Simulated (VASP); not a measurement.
# Cu in VASP: single point with PBE

Aim: the single point of Cu with PBE.

All numbers are computed with VASP 6.6.1; they aren't measurements. Logs are shortened: lines on timing, memory, paths and dates and some standing lists are left out, and cuts for length are marked.

**1. The cell of the first run**

The cell holds a slab with vacuum, 8 atoms: a = 3.673 Å, b = 3.673 Å, c = 28.333 Å, α = 90.00°, β = 90.00°, γ = 90.00°.

**2. Single point, PBE**

The input, INCAR:

```
PREC = Accurate
ENCUT = 520
EDIFF = 1E-6
ISMEAR = 1
SIGMA = 0.1
LREAL = False
LASPH = True
NELM = 120
ALGO = Normal
ISIF = 2
LWAVE = False
LCHARG = False
LDIPOL = True
IDIPOL = 3
DIPOL = 0.5 0.5 0.683
GGA = PE
NBANDS = 54
GGA_COMPAT = False
NELMDL = -8
```

The input, KPOINTS:

```
regular mesh
0
Gamma
  10 10 1
```

The input, POSCAR:

```
Cu
1.0
    3.6734772225      0.0000000000      0.0000000000
    0.0000000000      3.6734772225      0.0000000000
    0.0000000000      0.0000000000     28.3327451207
Cu
8
Direct
    0.0000000000      0.0000000000      0.5901904377
    0.5000000000      0.5000000000      0.5901957898
    0.5000000000      0.0000000000      0.6511909069
    1.0000000000      0.5000000000      0.6511909069
    0.0000000000      0.0000000000      0.7148036598
    0.5000000000      0.5000000000      0.7148035829
    0.5000000000      0.0000000000      0.7758002939
    0.0000000000      0.5000000000      0.7758002939
```

Potentials or basis: VASP PAW PBE potentials, release 64 (Cu).

On the command line:

```
> cat potpaw_PBE.64/Cu/POTCAR > POTCAR
> mpirun -np 1 vasp_std > vasp.out
```

OUTCAR:

```text
PREC = Accurate
   ENCUT = 520
   EDIFF = 1E-6
   ISMEAR = 1
   LREAL = False
   LASPH = True
   NELM = 120
   ISIF = 2
   GGA = PE
   NELMDL = -8

 ion  position               nearest neighbor table
   1  0.000  0.000  0.590-   3 2.52   4 2.52   4 2.52   3 2.52   2 2.60   2 2.60   2 2.60   2 2.60

   2  0.500  0.500  0.590-   3 2.52   4 2.52   3 2.52   4 2.52   1 2.60   1 2.60   1 2.60   1 2.60

   3  0.500  0.000  0.651-   2 2.52   2 2.52   1 2.52   1 2.52   6 2.57   6 2.57   5 2.57   5 2.57
                             4 2.60   4 2.60   4 2.60   4 2.60
   4  0.000  0.500  0.651-   2 2.52   2 2.52   1 2.52   1 2.52   6 2.57   6 2.57   5 2.57   5 2.57
                             3 2.60   3 2.60   3 2.60   3 2.60
   5  0.000  0.000  0.715-   7 2.52   8 2.52   8 2.52   7 2.52   4 2.57   3 2.57   3 2.57   4 2.57
                             6 2.60   6 2.60   6 2.60   6 2.60
   6  0.500  0.500  0.715-   7 2.52   8 2.52   7 2.52   8 2.52   3 2.57   3 2.57   4 2.57   4 2.57
                             5 2.60   5 2.60   5 2.60   5 2.60
   7  0.500  0.000  0.776-   5 2.52   5 2.52   6 2.52   6 2.52   8 2.60   8 2.60   8 2.60   8 2.60

   8  0.000  0.500  0.776-   5 2.52   5 2.52   6 2.52   6 2.52   7 2.60   7 2.60   7 2.60   7 2.60

  LATTYP: Found a simple tetragonal cell.
 ALAT       =     3.6734772225
 C/A-ratio  =     7.7127863886

  Lattice vectors:

 A1 = (   3.6734772225,   0.0000000000,   0.0000000000)
 A2 = (   0.0000000000,   3.6734772225,   0.0000000000)
 A3 = (   0.0000000000,   0.0000000000,  28.3327451207)

Analysis of symmetry for initial positions (statically):
=====================================================================
 Subroutine PRICEL returns following result:

  LATTYP: Found a simple tetragonal cell.
 ALAT       =     2.5975406546
 C/A-ratio  =    10.9075271145

  Lattice vectors:

 A1 = (   1.8367386112,  -1.8367386112,   0.0000000000)
 A2 = (   1.8367386112,   1.8367386112,   0.0000000000)
 A3 = (   0.0000000000,   0.0000000000,  28.3327451207)

   2 primitive cells build up your supercell.

 Routine SETGRP: Setting up the symmetry group for a
 simple tetragonal supercell.

 Subroutine GETGRP returns: Found 16 space group operations
 (whereof  8 operations were pure point group operations)
 out of a pool of 16 trial point group operations.

The static configuration has the point symmetry C_4v.
 The point group associated with its full space group is D_4h.

Analysis of symmetry for dynamics (positions and initial velocities):
=====================================================================
 Subroutine PRICEL returns following result:

  LATTYP: Found a simple tetragonal cell.
 ALAT       =     2.5975406546
 C/A-ratio  =    10.9075271145

  Lattice vectors:

 A1 = (   1.8367386112,  -1.8367386112,   0.0000000000)
 A2 = (   1.8367386112,   1.8367386112,   0.0000000000)
 A3 = (   0.0000000000,   0.0000000000,  28.3327451207)

   2 primitive cells build up your supercell.

 Routine SETGRP: Setting up the symmetry group for a
 simple tetragonal supercell.

 Subroutine GETGRP returns: Found 16 space group operations
 (whereof  8 operations were pure point group operations)
 out of a pool of 16 trial point group operations.

The dynamic configuration has the point symmetry C_4v.
 The point group associated with its full space group is D_4h.

 Subroutine INISYM returns: Found 16 space group operations
 (whereof  8 operations are pure point group operations),
 and found     2 'primitive' translations

----------------------------------------------------------------------------------------

                                     Primitive cell

  volume of cell :     191.1672

  direct lattice vectors                    reciprocal lattice vectors
     1.836738611 -1.836738611  0.000000000     0.272221642 -0.272221642  0.000000000
     1.836738611  1.836738611  0.000000000     0.272221642  0.272221642  0.000000000
     0.000000000  0.000000000 28.332745121     0.000000000  0.000000000  0.035294850

  length of vectors
     2.597540655  2.597540655 28.332745121     0.384979538  0.384979538  0.035294850

  position of ions in fractional coordinates (direct lattice)
     0.000000000  0.000000000  0.590190438
     0.500000000  0.500000000  0.651190907
     0.000000000  0.000000000  0.714803660
     0.500000000  0.500000000  0.775800294

  ion indices of the primitive-cell ions
   primitive index   ion index
                 1           1
                 2           3
                 3           5
                 4           7

----------------------------------------------------------------------------------------

 KPOINTS: regular mesh

Automatic generation of k-mesh.
 Grid dimensions read from file:
 generate k-points for:   10   10    1

 Generating k-lattice:

  Cartesian coordinates                     Fractional coordinates (reciprocal lattice)
     0.027222164  0.000000000  0.000000000     0.100000000  0.000000000  0.000000000
     0.000000000  0.027222164  0.000000000     0.000000000  0.100000000  0.000000000
     0.000000000  0.000000000  0.035294850     0.000000000  0.000000000  1.000000000

  Length of vectors
     0.027222164  0.027222164  0.035294850

  Shift w.r.t. Gamma in fractional coordinates (k-lattice)
     0.000000000  0.000000000  0.000000000

 Subroutine IBZKPT returns following result:
 ===========================================

 Found     21 irreducible k-points:

 Following reciprocal coordinates:
            Coordinates               Weight
  0.000000  0.000000  0.000000      1.000000
  0.100000  0.000000  0.000000      4.000000
  0.200000  0.000000  0.000000      4.000000
  0.300000  0.000000  0.000000      4.000000
  0.400000  0.000000  0.000000      4.000000
  0.500000  0.000000  0.000000      2.000000
[... 13 lines left out ...]
  0.500000  0.400000  0.000000      4.000000
  0.500000  0.500000  0.000000      1.000000
   k-points           NKPTS =     21   k-points in BZ     NKDIM =     21   number of bands    NBANDS=     54
   number of dos      NEDOS =    301   number of ions     NIONS =      8
   total plane-waves  NPLWV = 169344
   dimension x,y,z NGX =    28 NGY =   28 NGZ =  216
   dimension x,y,z NGXF=    56 NGYF=   56 NGZF=  432
   ions per type =               8
   NGX,Y,Z   is equivalent  to a cutoff of  12.67, 12.67, 12.67 a.u.
   NGXF,Y,Z  is equivalent  to a cutoff of  25.34, 25.34, 25.35 a.u.
 SYSTEM =  unknown system
   PREC   = accura    normal or accurate (medium, high low for compatibility)
   ISTART =      0    job   : 0-new  1-cont  2-samecut
   ICHARG =      2    charge: 1-file 2-atom 10-const
   ISPIN  =      1    spin polarized calculation?
   LNONCOLLINEAR =      F non collinear calculations
   LSORBIT =      F    spin-orbit coupling
   LASPH  =      T    aspherical Exc in radial PAW
   ENCUT  =  520.0 eV  38.22 Ry    6.18 a.u.   6.83  6.83 52.68*2*pi/ulx,y,z
   NELM   =    120;   NELMIN=  2; NELMDL= -8     # of ELM steps
   EDIFF  = 0.1E-05   stopping-criterion for ELM
   LREAL  =      F    real-space projection
   EDIFFG = 0.1E-04   stopping-criterion for IOM
   NSW    =      0    number of steps for IOM
   IBRION =     -1    ionic relax: 0-MD 1-quasi-New 2-CG
   NFREE  =      0    steps in history (QN), initial steepest desc. (CG)
   ISIF   =      2    stress and relaxation
   ISYM   =      2    0-nonsym 1-usesym 2-fastsym
   POTIM  = 0.5000    time-step for ionic-motion
   TEBEG  =    0.0;   TEEND  =   0.0 temperature during run
   PSTRESS=    0.0 pullay stress
   NELECT =      88.0000    total number of electrons
   NUPDOWN=      -1.0000    fix difference up-down
   EMIN   =  10.00;   EMAX   =-10.00  energy-range for DOS
   EFERMI =   0.00;   METHOD = LEGACY
   ISMEAR =     1;   SIGMA  =   0.10  broadening in eV -4-tet -1-fermi 0-gaus
   EFERMI_NEDOS =   21; number of points for ismear=-14 and -15
   IALGO  =     38    algorithm
   IMIX   =      4    mixing-type and parameters
     AMIX     =   0.40;   BMIX     =  1.00
     AMIX_MAG =   1.60;   BMIX_MAG =  1.00
  volume/ion in A,a.u.               =      47.79       322.51
  Fermi-wavevector in a.u.,A,eV,Ry     =   1.003278  1.895920 13.695171  1.006567
  Thomas-Fermi vector in A             =   2.135819
   LORBIT       =      0    0 simple, 1 ext, 2 COOP (PROOUT), +10 PAW based schemes
   GGA     = PE    functional components
   LHFCALC =     F    Hartree Fock is set to
   AEXX    =    0.0000 exact exchange contribution
   IVDW    =     0    specifies the selected vdW correction
   LEPSILON=     F    determine dielectric tensor
   LRPA    =     F    only Hartree local field effects (RPA)
 non-spin polarized calculation
 Methfessel and Paxton  Order N= 1 SIGMA  =   0.10
  energy-cutoff  :      520.00
  volume of cell :      382.33
 maximum number of plane-waves:     10356
 NGX is ok and might be reduce to    28

 dipolmoment           0.000000      0.000000     -0.000000 electrons x Angstroem

 number of electron      88.0000164 magnetization

 dipolmoment           0.000000      0.000000      0.000266 electrons x Angstroem

 Free energy of the ion-electron system (eV)
  ---------------------------------------------------
  ext. energy  EPLUGINS =         0.00000000
  ---------------------------------------------------
  free energy    TOTEN  =       -27.38861413 eV

  energy without entropy =      -27.38654332  energy(sigma->0) =      -27.38792386

 E-fermi :  -1.4784     XC(G=0):  -3.8459

 val. band max:       -1.4939733917   @ k =   0.1000   0.0000   0.0000
 cond. band min:      -1.4551705637   @ k =   0.4000   0.3000   0.0000
 fundamental gap:      0.0388028280
 Fermi energy:        -1.4784014437

 k-point     1 :       0.0000    0.0000    0.0000
  band No.  band energies     occupation
      1     -10.0772      2.00000
      2      -8.4035      2.00000
      3      -6.3763      2.00000
      4      -6.0383      2.00000
      5      -5.9604      2.00000
      6      -5.9603      2.00000
[... 46 lines left out ...]
     53       3.8007      0.00000
     54       4.7421      0.00000
[... 1138 lines left out ...]
     53       4.5887      0.00000
     54       4.5888      0.00000

------------------------ aborting loop because EDIFF is reached ----------------------------------------

 vacuum level on the upper side and lower side of the slab       (xc-potential included)        -0.012        -0.015

  FORCE on cell =-STRESS in cart. coord.  units (eV):
  Direction    XX          YY          ZZ          XY          YZ          ZX
  --------------------------------------------------------------------------------------
  -------------------------------------------------------------------------------------
  Total       -2.7777047     -2.7777047      0.2366324      0.0000000      0.0000000      0.0000000
  in kB      -11.6400087    -11.6400087      0.9916111      0.0000000      0.0000000      0.0000000
  external PRESSURE =      -7.4294688 kB  Pullay stress =       0.0000000 kB

 VOLUME and BASIS-vectors are now :
 -----------------------------------------------------------------------------
  energy-cutoff  :      520.00
  volume of cell :      382.33
      direct lattice vectors                 reciprocal lattice vectors
     3.673477222  0.000000000  0.000000000     0.272221642  0.000000000  0.000000000
     0.000000000  3.673477222  0.000000000     0.000000000  0.272221642  0.000000000
     0.000000000  0.000000000 28.332745121     0.000000000  0.000000000  0.035294850

 POSITION                                       TOTAL-FORCE (eV/Angst)
 -----------------------------------------------------------------------------------
      0.00000      0.00000     16.72172         0.000000     -0.000000     -0.027189
      1.83674      1.83674     16.72187         0.000000     -0.000000     -0.027189
      1.83674      0.00000     18.45003        -0.000000      0.000000     -0.002382
      0.00000      1.83674     18.45003        -0.000000      0.000000     -0.002382
      0.00000      0.00000     20.25235         0.000000     -0.000000      0.002382
      1.83674      1.83674     20.25235        -0.000000     -0.000000      0.002382
      1.83674      0.00000     21.98055        -0.000000     -0.000000      0.027189
      0.00000      1.83674     21.98055        -0.000000      0.000000      0.027189
 -----------------------------------------------------------------------------------
    total drift:                                0.000000      0.000000      0.049265

  FREE ENERGIE OF THE ION-ELECTRON SYSTEM (eV)
  ---------------------------------------------------
  free  energy   TOTEN  =       -27.3886141299 eV

  energy  without entropy=      -27.3865433207  energy(sigma->0) =      -27.38792386

 vacuum level on the upper side and lower side of the slab         2.966         2.963
```

Run time: 17 min. Hardware: 1 thread of Oxide Virtual Turin-like, shared host; peak memory 0.54 GiB.

Results:

```yaml
Free_energy: -27.3886 eV
Largest_force: 0.027 eV/Å
Band_gap_on_the_k_mesh: zero (bands 44 and 45 overlap by 1.30 eV)
```

Forces in eV/Å, atoms in the order of the input:
```
Cu   0.000  0.000 -0.027
Cu   0.000  0.000 -0.027
Cu   0.000  0.000 -0.002
Cu   0.000  0.000 -0.002
Cu   0.000  0.000  0.002
Cu   0.000  0.000  0.002
Cu   0.000  0.000  0.027
Cu   0.000  0.000  0.027
```

Levels at points of the mesh, in eV from the Fermi level:
| k point | band 40 | band 41 | band 42 | band 43 | band 44 | band 45 | band 46 | band 47 | band 48 | band 49 |
| --- | --- | --- | --- | --- | --- | --- | --- | --- | --- | --- |
| (0.00, 0.00, 0.00) | -1.41 | -1.41 | -1.12 | -1.12 | -0.21 | 1.51 | 2.32 | 2.32 | 4.31 | 4.38 |
| (0.50, 0.00, 0.00) | -1.72 | -1.43 | -1.43 | -1.08 | -1.08 | 0.45 | 0.45 | 2.94 | 2.94 | 5.17 |
| (0.50, 0.50, 0.00) | -1.48 | -0.33 | -0.33 | -0.33 | -0.33 | -0.04 | -0.04 | -0.04 | -0.04 | 3.26 |

The gap in the log of VASP goes by the Fermi energy; the results here count the filled bands.